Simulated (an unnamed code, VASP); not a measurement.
**In in VASP and in the unnamed code**

INCAR

```
ALGO = Normal ; EDIFF = 1E-8
ENCUT = 520 ; GGA = PE
ISIF = 2 ; ISMEAR = -1
LASPH = T ; LCHARG = F
LEFG = T ; LREAL = F
LWAVE = F ; NBANDS = 26
NELM = 80 ; PREC = Accurate
SIGMA = 0.05
```

File KPOINTS:

```
k-points
0
Gamma
  14 14 14
```

File POSCAR:

```
In
1.0
    1.6916082417      0.9766504737      8.3154685732
   -1.6916082417      0.9766504737      8.3154685732
    0.0000000000     -1.9533009474      8.3154685732
In
3
Direct
    0.0000000000      0.0000000000      0.0000000000
    0.7780122400      0.7780122400      0.7780122400
    0.2219877600      0.2219877600      0.2219877600
```

Input for the unnamed code:

```yaml
crystal:
  lattice:
    - [1.6916082417, 0.9766504737, 8.3154685732]
    - [-1.6916082417, 0.9766504737, 8.3154685732]
    - [0.0, -1.9533009474, 8.3154685732]
  atoms:
    - { symbol: In, position: [0.0, 0.0, 0.0] }
    - { symbol: In, position: [0.77801224, 0.77801224, 0.77801224] }
    - { symbol: In, position: [0.22198776, 0.22198776, 0.22198776] }
kpoints:
  mp_grid: { grid: [14, 14, 14] }
scf:
  occupations: { method: fermi_dirac, width: 0.05 }
hamiltonian:
  xc: pbe
  pseudopotentials: { kind: all_electron, datasets: crystal }
output:
  forces: true
  stress: true
  eigenvalues: true
  efg: { contact_densities: true }
```

Change from the starting cell: volume scaled by 1.04, crystal datasets.

Alike in both runs: task electric field gradients; functional PBE; k mesh 14 × 14 × 14; occupations fermi-dirac, width 0.05 eV; no spin polarisation.

|  | VASP | unnamed code |
| --- | --- | --- |
| version | VASP 6.6.1 | unnamed code |
| potentials or method | VASP PAW PBE potentials, release 64 (In_d), cutoff 520 eV | all-electron PAW with datasets made for the crystal, scalar-relativistic |

```csv
,VASP,unnamed code,unnamed code less VASP
pressure (GPa),0.1,0.2,+0.03
"traceless stress, the component that is largest in VASP (GPa)",0.13,0.13,-0.003
size of Vzz on the site where it differs most (V/Å²),4.4,4.7,+0.34
```

The unnamed code ran all-electron here, and VASP with PAW potentials.

Cost of the runs:

- unnamed code: 64 s of wall time on 1 thread of an Arm Neoverse V2, started by `dft run input.yaml --threads 1 --pin off --max-ram 6144MiB --backend cpu --events-out ev --progress --plain --runs-dir out`.

Each run was timed once on a shared host, so it is rough. A time includes anything else that the run computed. The unnamed code was a development build. These times show the scale of the cost.
